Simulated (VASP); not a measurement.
Here is a VASP 6.6.1 calculation.

The input INCAR:

```
SYSTEM = Be2Ge
PREC     = Accurate       ! precision mode
ENCUT    = 600            ! plane-wave cutoff, eV
EDIFF    = 1E-6           ! SCF threshold, eV
ISMEAR   = 0              ! smearing method
SIGMA    = 0.1            ! smearing width, eV
LREAL    = .False.        ! projectors in reciprocal space
LASPH    = .True.         ! aspherical terms in the spheres
NELM     = 100            ! most SCF steps
ALGO     = Fast           ! electronic algorithm
ISIF     = 3              ! what is computed and relaxed
LWAVE    = .False.        ! write WAVECAR
LCHARG   = .False.        ! write CHGCAR
GGA      = PE             ! functional
IBRION   = 2              ! ionic algorithm
NSW      = 100            ! ionic steps
EDIFFG   = -0.01          ! ionic threshold
```

KPOINTS

```
regular mesh
0
Gamma
  6 6 10
  0 0 0
```

Contents of POSCAR:

```
Be2Ge
1.0
    6.0019945334      0.0000000000      0.0000000000
   -3.0009972667      5.1978797393      0.0000000000
    0.0000000000      0.0000000000      3.8571079686
Be Ge
6 3
Direct
    0.2511052841      0.3336666155      0.2391307362
    0.6663333845      0.9174386686      0.5724640696
    0.0825613314      0.7488947159      0.9057974029
    0.3336666155      0.2511052841      0.7608692638
    0.9174386686      0.6663333845      0.4275359304
    0.7488947159      0.0825613314      0.0942025971
    0.3436206349      0.0000000000      0.3333333333
    0.0000000000      0.3436206349      0.6666666667
    0.6563793651      0.6563793651      0.0000000000
```

Potentials or basis: VASP PAW PBE potentials, release 64 (Be, Ge_d).

Command:

```sh
$ cat potpaw_PBE.64/Be/POTCAR potpaw_PBE.64/Ge_d/POTCAR > POTCAR
$ mpirun -np 1 vasp_std > vasp.out
```

Task: Estimate the space group after relaxing (to 0.1 Å).

Result: P3_121 (No. 152).

Task: Estimate the band gap on the k mesh.

Result: Zero (bands 27 and 28 overlap by 2.12 eV).

Step by step:
```tsv
step	energy change (eV)	largest force (eV/Å)	pressure (GPa)	volume (Å³)
1	0.0000	0.1183	0.45	120.33
2	-0.0050	0.0837	-0.04	120.99
3	-0.0061	0.0729	-0.20	121.33
4	-0.0055	0.0749	-0.72	122.01
5	-0.0064	0.0698	-0.34	121.55
6	-0.0088	0.0510	-0.18	121.23
7	-0.0105	0.0320	0.07	120.82
8	-0.0107	0.0399	0.18	120.64
9	-0.0118	0.0193	-0.07	120.79
10	-0.0118	0.0206	-0.05	120.80
11	-0.0118	0.0214	-0.07	120.81
12	-0.0120	0.0083	-0.03	120.67
```

The PBE cell relaxation behind this (9 atoms in its input) took 11 min on one MPI rank of Intel Xeon 6975P-C (Granite Rapids). The host was shared with other jobs.
